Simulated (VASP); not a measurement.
Set up this calculation in VASP 6.6.1, as the native input.

* Task: single point
* Functional: PBE
* Potentials or basis: VASP PAW PBE potentials, release 64 (C, Ca_sv)
* Cutoff: 600 eV
* k mesh: 6 × 6 × 6
* Occupations: methfessel-paxton, width 0.05 eV
* Spin: no spin polarisation
* Dipole correction: no
* Further INCAR settings: ALGO = Normal; EDIFF = 1e-06; NBANDS = 19

The structure of Ca2C lies in POSCAR:

```
Ca2C
1.0
    0.0000000000      3.1285803947      3.1285803947
    3.1285803947      0.0000000000      3.1285803947
    3.1285803947      3.1285803947      0.0000000000
C Ca
1 2
Direct
    0.0000000000      0.0000000000      0.0000000000
    0.2500000000      0.2500000000      0.2500000000
    0.7500000000      0.7500000000      0.7500000000
```

The input as run:

INCAR

```
SYSTEM = Ca2C
PREC = Accurate
ENCUT = 600
EDIFF = 1E-6
ISMEAR = 1
SIGMA = 0.05
LREAL = .FALSE.
LASPH = .TRUE.
NELM = 120
ALGO = Normal
ISIF = 2
LWAVE = .FALSE.
LCHARG = .FALSE.
GGA = PE
NBANDS = 19
GGA_COMPAT = .FALSE.
```

KPOINTS

```
Automatic mesh
0
G
  6 6 6
  0 0 0
```

Potentials or basis: VASP PAW PBE potentials, release 64 (C, Ca_sv).

Command:

```bash
$ cat potpaw_PBE.64/C/POTCAR potpaw_PBE.64/Ca_sv/POTCAR > POTCAR
$ mpirun -np 1 vasp_std > vasp.out
```

Results of the run:

```json
{
  "Pressure": "0.9 GPa",
  "Band gap on the k mesh": "0.20 eV"
}
```

Caveat: the structure was generated, so it needn't be the stable form of Ca2C; semilocal functionals underestimate gaps, and a narrow one can read as zero.

Wall time 24 s on 1 thread of Intel Xeon 8481C, on a shared host, peak memory 0.21 GiB.
